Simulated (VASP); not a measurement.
# GaAuC2N2 in VASP: a series of runs

Runs on GaAuC2N2. Level: PBE. Tasks: single point, relaxation of cell and atoms.

Everything below comes from runs of VASP 6.6.1. Logs are shortened: lines on timing, memory, paths and dates and some standing lists are left out, and cuts for length are marked.

**1. The cell of the first run**

Symmetry: Immm, No. 71, orthorhombic system. The conventional cell has a = 3.124 Å, b = 5.361 Å, c = 10.459 Å, α = 90.00°, β = 90.00°, γ = 90.00°. Ga (site symmetry mmm) has 2 C at 2.09 Å within 2.8 Å. Within 1.6 Å of C (site symmetry mm2) lie 1 N at 1.17 Å. Au (site symmetry mmm) has 2 N at 1.97 Å within 2.6 Å. N (site symmetry mm2) has 1 C at 1.17 Å within 1.6 Å.

**2. Single point, PBE**

The input, INCAR:

```
PREC = Accurate ; ENCUT = 520
EDIFF = 1E-7 ; ISMEAR = 0
SIGMA = 0.1 ; LREAL = F
LASPH = T ; NELM = 80
ALGO = Fast ; ISIF = 2
LWAVE = F ; LCHARG = F
GGA = PE ; NBANDS = 30
```

The input, KPOINTS:

```
Automatic mesh
0
Gamma
  6 6 6
```

The input, POSCAR:

```
GaAuC2N2
1.0
   -1.5619975434      2.6807269989      5.2296602844
    1.5619975434     -2.6807269989      5.2296602844
    1.5619975434      2.6807269989     -5.2296602844
Ga C Au N
1 2 1 2
Direct
    0.0000000000      0.0000000000      0.0000000000
    0.2002561464      0.2002561464      0.0000000000
    0.7997438536      0.7997438536      0.0000000000
    0.5000000000      0.5000000000      0.0000000000
    0.3120125447      0.3120125447      0.0000000000
    0.6879874553      0.6879874553      0.0000000000
```

Potentials or basis: VASP PAW PBE potentials, release 64 (Ga_d, C, Au, N).

Started as:

```console
cat potpaw_PBE.64/Ga_d/POTCAR potpaw_PBE.64/C/POTCAR potpaw_PBE.64/Au/POTCAR potpaw_PBE.64/N/POTCAR > POTCAR
mpirun -np 1 vasp_std > vasp.out
```

OUTCAR:

```text
PREC = Accurate
   ENCUT = 520
   EDIFF = 1E-7
   ISMEAR = 0
   LREAL = F
   LASPH = T
   NELM = 80
   ISIF = 2
   GGA = PE

 ion  position               nearest neighbor table
   1  0.000  0.000  0.000-   2 2.09   3 2.09   4 3.10   4 3.10   4 3.10   4 3.10
   2  0.200  0.200  0.000-   5 1.17   1 2.09
   3  0.800  0.800  0.000-   6 1.17   1 2.09
   4  0.500  0.500  0.000-   5 1.97   6 1.97   1 3.10   1 3.10   1 3.10   1 3.10
   5  0.312  0.312  0.000-   2 1.17   4 1.97
   6  0.688  0.688  0.000-   3 1.17   4 1.97

  LATTYP: Found a body centered orthorhombic cell.
 ALAT       =     3.1239950868
 B/A-ratio  =     1.7162171671
 C/A-ratio  =     3.3480592249

  Lattice vectors:

 A1 = (  -1.5619975434,   2.6807269989,   5.2296602844)
 A2 = (   1.5619975434,  -2.6807269989,   5.2296602844)
 A3 = (   1.5619975434,   2.6807269989,  -5.2296602844)

Analysis of symmetry for initial positions (statically):
=====================================================================
 Subroutine PRICEL returns:
 Original cell was already a primitive cell.

 Routine SETGRP: Setting up the symmetry group for a
 body centered orthorhombic supercell.

 Subroutine GETGRP returns: Found  8 space group operations
 (whereof  8 operations were pure point group operations)
 out of a pool of  8 trial point group operations.

The static configuration has the point symmetry D_2h.

Analysis of symmetry for dynamics (positions and initial velocities):
=====================================================================
 Subroutine PRICEL returns:
 Original cell was already a primitive cell.

 Routine SETGRP: Setting up the symmetry group for a
 body centered orthorhombic supercell.

 Subroutine GETGRP returns: Found  8 space group operations
 (whereof  8 operations were pure point group operations)
 out of a pool of  8 trial point group operations.

The dynamic configuration has the point symmetry D_2h.

 Subroutine INISYM returns: Found  8 space group operations
 (whereof  8 operations are pure point group operations),
 and found     1 'primitive' translations

----------------------------------------------------------------------------------------

                                     Primitive cell

  volume of cell :      87.5924

  direct lattice vectors                    reciprocal lattice vectors
    -1.561997543  2.680726999  5.229660284     0.000000000  0.186516568  0.095608505
     1.561997543 -2.680726999  5.229660284     0.320102936  0.000000000  0.095608505
     1.561997543  2.680726999 -5.229660284     0.320102936  0.186516568  0.000000000

  length of vectors
     6.080746686  6.080746686  6.080746686     0.209593455  0.334076153  0.370478501

  position of ions in fractional coordinates (direct lattice)
     0.000000000  0.000000000  0.000000000
     0.200256146  0.200256146  0.000000000
     0.799743854  0.799743854  0.000000000
     0.500000000  0.500000000  0.000000000
     0.312012545  0.312012545  0.000000000
     0.687987455  0.687987455  0.000000000

  ion indices of the primitive-cell ions
   primitive index   ion index
                 1           1
                 2           2
                 3           3
                 4           4
                 5           5
                 6           6

----------------------------------------------------------------------------------------

 KPOINTS: Automatic mesh

Automatic generation of k-mesh.
 Grid dimensions read from file:
 generate k-points for:    6    6    6

 Generating k-lattice:

  Cartesian coordinates                     Fractional coordinates (reciprocal lattice)
     0.000000000  0.031086095  0.015934751     0.166666667  0.000000000  0.000000000
     0.053350489  0.000000000  0.015934751     0.000000000  0.166666667  0.000000000
     0.053350489  0.031086095  0.000000000     0.000000000  0.000000000  0.166666667

  Length of vectors
     0.034932242  0.055679359  0.061746417

  Shift w.r.t. Gamma in fractional coordinates (k-lattice)
     0.000000000  0.000000000  0.000000000

 Subroutine IBZKPT returns following result:
 ===========================================

 Found     46 irreducible k-points:

 Following reciprocal coordinates:
            Coordinates               Weight
  0.000000  0.000000  0.000000      1.000000
  0.166667 -0.000000  0.000000      4.000000
  0.333333  0.000000 -0.000000      4.000000
  0.500000  0.000000  0.000000      2.000000
  0.000000  0.166667  0.000000      4.000000
  0.166667  0.166667  0.000000      8.000000
[... 16 lines left out ...]
 -0.166667  0.166667  0.166667      2.000000
  0.166667  0.333333  0.166667      4.000000
 [... further k-points ...]
   k-points           NKPTS =     46   k-points in BZ     NKDIM =     46   number of bands    NBANDS=     30
   number of dos      NEDOS =    301   number of ions     NIONS =      6
   total plane-waves  NPLWV = 110592
   dimension x,y,z NGX =    48 NGY =   48 NGZ =   48
[... 51 lines left out ...]
 NGX is ok and might be reduce to    48

 number of electron      41.9999999 magnetization

 Free energy of the ion-electron system (eV)
  ---------------------------------------------------
  ext. energy  EPLUGINS =         0.00000000
  ---------------------------------------------------
  free energy    TOTEN  =       -37.26096527 eV

  energy without entropy =      -37.25938479  energy(sigma->0) =      -37.26017503

 E-fermi :   4.0502     XC(G=0): -10.1230

 val. band max:        3.9783327972   @ k =   0.5000   0.5000   0.5000
 cond. band min:       4.0984746939   @ k =   0.0000   0.5000   0.0000
 fundamental gap:      0.1201418967
 Fermi energy:         4.0502359927

 k-point     1 :       0.0000    0.0000    0.0000
  band No.  band energies     occupation
      1     -15.3762      2.00000
      2     -14.7630      2.00000
      3     -11.2295      2.00000
      4     -11.1954      2.00000
      5     -11.1094      2.00000
      6     -11.1046      2.00000
[... 22 lines left out ...]
     29      12.2816      0.00000
     30      13.2477      0.00000

 k-point     2 :       0.1667   -0.0000    0.0000
  band No.  band energies     occupation
      1     -15.3391      2.00000
      2     -14.8045      2.00000
      3     -11.2284      2.00000
      4     -11.1952      2.00000
      5     -11.1089      2.00000
      6     -11.1040      2.00000
[... 22 lines left out ...]
     29      12.4252      0.00000
     30      13.3042      0.00000

 k-point     3 :       0.3333    0.0000   -0.0000
  band No.  band energies     occupation
      1     -15.2386      2.00000
      2     -14.9135      2.00000
      3     -11.2264      2.00000
      4     -11.1947      2.00000
      5     -11.1079      2.00000
      6     -11.1028      2.00000
[... 22 lines left out ...]
     29      12.7609      0.00000
     30      13.4637      0.00000

 k-point     4 :       0.5000    0.0000    0.0000
  band No.  band energies     occupation
      1     -15.1412      2.00000
      2     -15.0151      2.00000
      3     -11.2255      2.00000
      4     -11.1944      2.00000
      5     -11.1074      2.00000
      6     -11.1022      2.00000
[... 22 lines left out ...]
     29      12.7496      0.00000
     30      13.6848      0.00000

 k-point     5 :       0.0000    0.1667    0.0000
  band No.  band energies     occupation
      1     -15.2809      2.00000
      2     -14.7415      2.00000
      3     -11.2247      2.00000
      4     -11.1622      2.00000
      5     -11.1245      2.00000
      6     -11.1020      2.00000
[... 22 lines left out ...]
     29      11.6440      0.00000
     30      12.9822      0.00000
[... 526 lines left out ...]
     29      11.4685      0.00000
     30      13.2996      0.00000

 k-point    22 :       0.3333    0.1667    0.1667
  band No.  band energies     occupation
      1     -14.9533      2.00000
      2     -14.8291      2.00000
      3     -11.2162      2.00000
      4     -11.1593      2.00000
      5     -11.0975      2.00000
      6     -11.0962      2.00000
[... 22 lines left out ...]
     29      12.6937      0.00000
     30      12.7288      0.00000

 k-point    23 :      -0.1667    0.1667    0.1667
  band No.  band energies     occupation
      1     -15.0816      2.00000
      2     -14.6987      2.00000
      3     -11.2174      2.00000
      4     -11.1544      2.00000
      5     -11.0971      2.00000
      6     -11.0962      2.00000
[... 22 lines left out ...]
     29      11.6452      0.00000
     30      12.5469      0.00000

 k-point    24 :       0.1667    0.3333    0.1667
  band No.  band energies     occupation
      1     -14.8882      2.00000
      2     -14.7646      2.00000
      3     -11.2133      2.00000
      4     -11.1744      2.00000
      5     -11.0949      2.00000
      6     -11.0771      2.00000
[... 22 lines left out ...]
     29      11.9541      0.00000
     30      13.2963      0.00000

 [... further k-points ...]
[... 5 lines left out ...]
  --------------------------------------------------------------------------------------
  -------------------------------------------------------------------------------------
  Total       -0.1233614     -0.1017187      0.8349857      0.0000000      0.0000000      0.0000000
  in kB       -2.2564385     -1.8605647     15.2729602      0.0000000      0.0000000      0.0000000
  external PRESSURE =       3.7186524 kB  Pullay stress =       0.0000000 kB

 VOLUME and BASIS-vectors are now :
 -----------------------------------------------------------------------------
  energy-cutoff  :      520.00
  volume of cell :       87.59
      direct lattice vectors                 reciprocal lattice vectors
    -1.561997543  2.680726999  5.229660284     0.000000000  0.186516568  0.095608505
     1.561997543 -2.680726999  5.229660284     0.320102936  0.000000000  0.095608505
     1.561997543  2.680726999 -5.229660284     0.320102936  0.186516568  0.000000000

 POSITION                                       TOTAL-FORCE (eV/Angst)
 -----------------------------------------------------------------------------------
      0.00000      0.00000      0.00000        -0.000000      0.000000      0.000000
      0.00000      0.00000      2.09454        -0.000000     -0.000000     -0.335359
      0.00000      0.00000      8.36478         0.000000      0.000000      0.335359
      0.00000      0.00000      5.22966        -0.000000      0.000000      0.000000
      0.00000      0.00000      3.26344         0.000000     -0.000000      0.386782
      0.00000      0.00000      7.19588        -0.000000      0.000000     -0.386782
 -----------------------------------------------------------------------------------
    total drift:                               -0.000000      0.000000     -0.000000

  FREE ENERGIE OF THE ION-ELECTRON SYSTEM (eV)
  ---------------------------------------------------
  free  energy   TOTEN  =       -37.2609652656 eV

  energy  without entropy=      -37.2593847872  energy(sigma->0) =      -37.26017503
```

Run time: 9.2 min. Hardware: 1 thread of Oxide Virtual Turin-like, shared host; peak memory 0.38 GiB.

Results:

```yaml
Free_energy: -37.2610 eV
Pressure: 0.4 GPa
Largest_force: 0.387 eV/Å
Band_gap_on_the_k_mesh: zero (bands 21 and 22 overlap by 0.87 eV)
```

Forces in eV/Å, atoms in the order of the input:
```
Ga   0.000  0.000  0.000
C    0.000  0.000 -0.335
C    0.000  0.000  0.335
Au   0.000  0.000  0.000
N    0.000  0.000  0.387
N    0.000  0.000 -0.387
```

Stress tensor (GPa, compression positive):
```
-0.23  0.00  0.00
 0.00 -0.19  0.00
 0.00  0.00  1.53
```

Caveat: spin-orbit coupling is left out, which moves the levels of the heavy elements.

**3. Single point, PBE**

The input, INCAR:

```
SYSTEM = GaAuC2N2
  PREC = Accurate
  ENCUT = 520
  EDIFF = 1E-6
  ISMEAR = 0
  SIGMA = 0.1
  LREAL = .FALSE.
  LASPH = .TRUE.
  NELM = 80
  ALGO = Normal
  ISIF = 2
  LWAVE = .FALSE.
  LCHARG = .FALSE.
  GGA = PE
  NBANDS = 30
```

The input, KPOINTS:

```
regular mesh
0
G
  4 4 4
  0 0 0
```

The input, POSCAR:

```
GaAuC2N2
1.0
    3.0942009641     -0.3961395025      0.6121828764
   -0.6575116910      5.9395359324     -0.9295009714
    0.1884055930     -2.9755961309      5.2708942098
Ga C Au N
1 2 1 2
Direct
    0.0000000000      0.0000000000      0.0000000000
    0.8012293702      0.8000625272      0.1997172998
    0.1987706298      0.1999374728      0.8002827002
    0.5000000000      0.5000000000      0.5000000000
    0.6882819975      0.6880850342      0.3118204077
    0.3117180025      0.3119149658      0.6881795923
```

Potentials or basis: VASP PAW PBE potentials, release 64 (Ga_d, C, Au, N).

Started as:

```console
cat potpaw_PBE.64/Ga_d/POTCAR potpaw_PBE.64/C/POTCAR potpaw_PBE.64/Au/POTCAR potpaw_PBE.64/N/POTCAR > POTCAR
mpirun -np 1 vasp_std > vasp.out
```

Wall time 98 s (1 thread of Oxide Virtual Turin-like, shared host); peak memory 0.25 GiB.

The run converged. Its results:

```yaml
Free_energy: -37.2256 eV
Pressure: 0.5 GPa
Largest_force: 0.404 eV/Å
Band_gap_on_the_k_mesh: zero (bands 21 and 22 overlap by 0.68 eV)
```

Forces on the atoms (eV/Å):
```
Ga   0.000  0.000  0.000
C    0.082  0.308 -0.202
C   -0.082 -0.308  0.202
Au   0.000  0.000  0.000
N   -0.087 -0.329  0.218
N    0.087  0.329 -0.218
```

Stress tensor (GPa, compression positive):
```
-0.08  0.22 -0.18
 0.22  1.05 -0.68
-0.18 -0.68  0.41
```

Levels at points of the mesh, in eV from the Fermi level:
| k point | band 18 | band 19 | band 20 | band 21 | band 22 | band 23 | band 24 | band 25 |
| --- | --- | --- | --- | --- | --- | --- | --- | --- |
| (0.00, 0.00, 0.00) | -3.93 | -3.91 | -3.20 | -1.70 | 0.56 | 3.20 | 4.04 | 4.44 |
| (0.50, 0.00, 0.00) | -4.03 | -3.57 | -2.32 | 0.04 | 0.42 | 1.84 | 2.55 | 2.59 |
| (0.00, 0.50, 0.00) | -4.20 | -3.62 | -3.08 | -0.94 | 1.96 | 2.58 | 3.88 | 4.20 |
| (0.50, 0.50, 0.00) | -4.19 | -3.27 | -2.14 | -2.05 | 0.01 | 1.58 | 2.18 | 3.60 |
| (0.00, 0.00, 0.50) | -4.20 | -3.62 | -3.08 | -0.94 | 1.96 | 2.57 | 3.88 | 4.20 |
| (0.50, 0.00, 0.50) | -4.19 | -3.28 | -2.14 | -2.04 | 0.00 | 1.59 | 2.18 | 3.59 |
| (0.00, 0.50, 0.50) | -3.66 | -2.96 | -2.89 | -0.41 | 0.01 | 2.39 | 4.18 | 4.41 |
| (0.50, 0.50, 0.50) | -4.03 | -3.58 | -2.32 | 0.04 | 0.42 | 1.84 | 2.57 | 2.61 |

Caveat: the k points lie up to 0.52 Å⁻¹ apart, too coarse for converged energies and pressures of a metal; spin-orbit coupling is left out, which moves the levels of the heavy elements.

**4. Relaxation of cell and atoms, PBE**

The input, INCAR:

```
SYSTEM = GaAuC2N2
ALGO = Fast ; EDIFF = 1E-6
EDIFFG = -0.04 ; ENCUT = 600
GGA = PE ; IBRION = 2
ISIF = 3 ; ISMEAR = 0
LASPH = .True. ; LCHARG = .False.
LREAL = .False. ; LWAVE = .False.
NELM = 60 ; NSW = 90
PREC = Accurate ; SIGMA = 0.1
```

The input, KPOINTS:

```
k-points
0
Gamma
  6 6 6
  0 0 0
```

The input, POSCAR:

```
GaAuC2N2
1.0
   -1.5894790016      2.6387826231      5.2167070677
    1.5894790016     -2.6387826231      5.2167070677
    1.5894790016      2.6387826231     -5.2167070677
Ga C Au N
1 2 1 2
Direct
    0.0000000000      0.0000000000      0.0000000000
    0.1998273863      0.1998273863      0.0000000000
    0.8001726137      0.8001726137      0.0000000000
    0.5000000000      0.5000000000      0.0000000000
    0.3118676867      0.3118676867      0.0000000000
    0.6881323133      0.6881323133      0.0000000000
```

Started as:

```console
cat potpaw_PBE.64/Ga_d/POTCAR potpaw_PBE.64/C/POTCAR potpaw_PBE.64/Au/POTCAR potpaw_PBE.64/N/POTCAR > POTCAR
mpirun -np 1 vasp_std > vasp.out
```

It took 44 min on 1 thread of Oxide Virtual Turin-like, shared host; peak memory 0.4 GiB.

The run converged. Its results:

```
Free energy                           : -37.2685 eV
Relaxed volume                        : 14.50 Å³/atom
Relaxed cell                          : a = 6.081 Å, b = 6.081 Å, c = 6.081 Å, α = 150.31°, β = 128.01°, γ = 61.02°
Space group after relaxing (to 0.1 Å) : Immm (No. 71)
Energy gained by relaxing             : 1.3 meV/atom
Ionic steps                           : 20
Pressure after relaxing               : 0.2 GPa
Largest force after relaxing          : 0.033 eV/Å
Band gap on the k mesh                : zero (bands 21 and 22 overlap by 0.92 eV)
```

Forces on the atoms (eV/Å):
```
Ga   0.000  0.000  0.000
C    0.000  0.000 -0.033
C    0.000  0.000  0.033
Au   0.000  0.000  0.000
N    0.000  0.000  0.019
N    0.000  0.000 -0.019
```

Stress tensor (GPa, compression positive):
```
0.04 0.00 0.00
0.00 0.12 0.00
0.00 0.00 0.29
```

Step by step:
```
step  energy change (eV)  largest force (eV/Å)  pressure (GPa)  volume (Å³)
   1              0.0000                0.3412            0.39        87.52
   2              0.1458                3.6870           -5.49        87.97
   3             -0.0013                0.0936           -0.18        87.56
   4             -0.0013                0.0733           -0.15        87.56
   5             -0.0032                0.0589           -0.24        87.45
   6             -0.0044                0.0910           -0.34        87.33
   7             -0.0058                0.1230           -0.04        87.10
   8             -0.0065                0.1631            0.38        86.82
   9             -0.0068                0.0260            0.30        86.75
  10             -0.0069                0.0508            0.25        86.73
  11             -0.0070                0.0503            0.23        86.74
  12             -0.0072                0.0479            0.14        86.78
  13             -0.0074                0.0671            0.01        86.87
  14             -0.0072                0.1157           -0.29        87.04
  15             -0.0075                0.0804           -0.08        86.91
  16             -0.0075                0.0484            0.02        86.93
  17             -0.0075                0.0563            0.04        86.93
  18             -0.0076                0.0521            0.04        86.94
  19             -0.0077                0.0420            0.07        86.97
  20             -0.0078                0.0329            0.15        87.02
```

Final structure:
```cif
data_structure
_symmetry_space_group_name_H-M 'P 1'
_symmetry_Int_Tables_number 1
_cell_length_a 6.0809
_cell_length_b 6.0809
_cell_length_c 6.0809
_cell_angle_alpha 150.307
_cell_angle_beta 128.010
_cell_angle_gamma 61.021
_cell_volume 87.02
loop_
_atom_site_label
_atom_site_type_symbol
_atom_site_fract_x
_atom_site_fract_y
_atom_site_fract_z
_atom_site_occupancy
Ga1 Ga 0.00000 0.00000 0.00000 1
C1 C 0.20080 0.20080 0.00000 1
C2 C 0.79920 0.79920 0.00000 1
Au1 Au 0.50000 0.50000 0.00000 1
N1 N 0.31261 0.31261 0.00000 1
N2 N 0.68739 0.68739 0.00000 1
```

Levels at points of the mesh, in eV from the Fermi level:
```
           k point  band 17  band 18  band 19  band 20  band 21  band 22  band 23  band 24  band 25
(0.00, 0.00, 0.00)    -4.05    -3.86    -3.77    -3.08    -1.71     0.42     3.51     4.00     4.38
(0.50, 0.00, 0.00)    -4.14    -4.04    -3.60    -2.96    -1.05     1.96     2.57     3.86     4.39
(0.00, 0.50, 0.00)    -4.93    -4.05    -3.52    -2.16     0.03     0.37     1.82     2.63     2.69
(0.50, 0.50, 0.00)    -4.33    -4.21    -3.24    -2.00    -1.98     0.06     1.59     2.19     3.55
(0.50, 0.50, 0.50)    -4.10    -3.68    -2.90    -2.78    -0.53    -0.06     2.39     4.39     4.40
```

Caveat: spin-orbit coupling is left out, which moves the levels of the heavy elements.

**5. The runs side by side**

```csv
task,cell,k mesh,cutoff (eV),gap on the mesh (eV),pressure (GPa),largest force (eV/Å)
single point,"a = 6.081 Å, angles 150.2, 127.7, 61.4°, 6 atoms, atomic positions A",6 × 6 × 6,520,none,0.4,0.39
single point,"a = 3.179, b = 6.048, c = 6.056 Å, angles 128.3, 75.0, 104.9°, 6 atoms, atomic positions B",4 × 4 × 4,520,none,0.5,0.40
relaxation of cell and atoms,"relaxed from a = 6.058 Å, angles 149.6, 128.4, 61.1°, 6 atoms, atomic positions C",6 × 6 × 6,600,none,0.2,0.03
```

Alike in all rows: level PBE; potentials or basis VASP PAW PBE potentials, release 64 (Ga_d, C, Au, N); no spin polarisation; smearing gaussian 0.1 eV.

Caveats: some runs use coarse meshes; spin-orbit coupling is left out, which moves the levels of the heavy elements.

Total energies depend on the potentials used, so only differences within one code and one set of settings carry meaning.

The gap in the log of VASP goes by the Fermi energy; the results here count the filled bands.